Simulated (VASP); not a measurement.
# Si3N4: relaxation of the atoms with PBE

Si3N4:

```
Si N
1.0
     7.59500    0.00000    0.00000
    -3.79750    6.57746    0.00000
     0.00000    0.00000    2.87328
Si N
6 8
Direct
  0.76732 0.17356 0.32564
  0.59376 0.76732 0.82564
  0.82644 0.59376 0.32564
  0.23268 0.82644 0.82564
  0.40624 0.23268 0.32564
  0.17356 0.40624 0.82564
  0.02936 0.32975 0.32565
  0.69961 0.02936 0.82565
  0.67025 0.69961 0.32565
  0.97064 0.67025 0.82565
  0.30039 0.97064 0.32565
  0.32975 0.30039 0.82565
  0.33333 0.66667 0.82553
  0.66667 0.33333 0.32553
```

This cell differs from its parent crystal: z stretched by -1 %.

| Property | Result |
| --- | --- |
| Program | VASP 6.6.1 |
| Task | relaxation of the atoms |
| Functional | PBE |
| Potentials or basis | VASP PAW PBE potentials, release 64 (Si, N) |
| Cutoff | 520 eV |
| k mesh | 4 × 4 × 10 |
| Occupations | fermi-dirac, width 0.02 eV |
| Spin | no spin polarisation |
| Dipole correction | no |
| Further INCAR settings | ALGO = Normal; EDIFF = 1e-07; IBRION = 2; EDIFFG = -0.02; NSW = 80 |

```json
{
 "Energy gained by relaxing": "0.3 meV/atom",
 "Ionic steps": "4",
 "Pressure after relaxing": "9.0 GPa",
 "Largest force after relaxing": "0.018 eV/Å",
 "Band gap on the k mesh": "4.56 eV (least direct gap 4.68 eV)"
}
```

Forces on the atoms (eV/Å):
```
Si  -0.015 -0.009  0.000
Si   0.001 -0.018  0.000
Si   0.016 -0.008  0.000
Si   0.015  0.009  0.000
Si  -0.001  0.018  0.000
Si  -0.016  0.008  0.000
N   -0.011  0.006  0.000
N   -0.011 -0.007  0.000
N    0.000 -0.013  0.000
N    0.011 -0.006  0.000
N    0.011  0.007  0.000
N    0.000  0.013  0.000
N    0.000  0.000  0.001
N    0.000  0.000  0.001
```

Stress tensor (GPa, compression positive):
```
 7.49  0.00  0.00
 0.00  7.49  0.00
 0.00  0.00 12.04
```

Step by step:
```csv
step,energy change (eV),largest force (eV/Å),pressure (GPa)
1,0.0000,0.1883,9.05
2,0.0091,0.3791,9.00
3,-0.0033,0.0256,9.02
4,-0.0035,0.0176,9.00
```

Final structure:
```xyz
14
Lattice="7.5950 0.0000 0.0000 -3.7975 6.5775 0.0000 0.0000 0.0000 2.8733" Properties=species:S:1:pos:R:3 pbc="T T T"
Si    5.1679    1.1441    0.9357
Si    1.5932    5.0476    2.3723
Si    4.0202    3.9035    0.9357
Si   -1.3704    5.4334    2.3723
Si    2.2043    1.5299    0.9357
Si   -0.2227    2.6739    2.3723
N    -1.0328    2.1677    0.9356
N     5.2013    0.1894    2.3723
N     2.4366    4.5992    0.9356
N     4.8303    4.4097    2.3723
N    -1.4038    6.3880    0.9356
N     1.3609    1.9783    2.3723
N     0.0000    4.3850    2.3721
N     3.7975    2.1925    0.9354
```

Levels at points of the mesh, in eV from the valence-band top:
```tsv
k point	band 30	band 31	band 32	band 33	band 34	band 35
(0.00, 0.00, 0.00)	-0.39	-0.39	-0.12	4.56	4.93	5.11
(0.50, 0.00, 0.00)	-0.79	-0.26	-0.18	4.80	4.94	5.11
(0.00, 0.00, 0.50)	-1.62	-1.37	-1.37	4.71	4.71	4.71
(0.50, 0.00, 0.50)	-1.50	-1.07	-1.07	4.80	4.80	5.90
```

It took 110 s on 4 MPI ranks on Oxide Virtual Turin-like Processor, on a shared host, peak memory 0.3 GiB a rank.

Caveat: the cell differs from its parent crystal (z stretched by -1 %). A k mesh can miss the band edges.
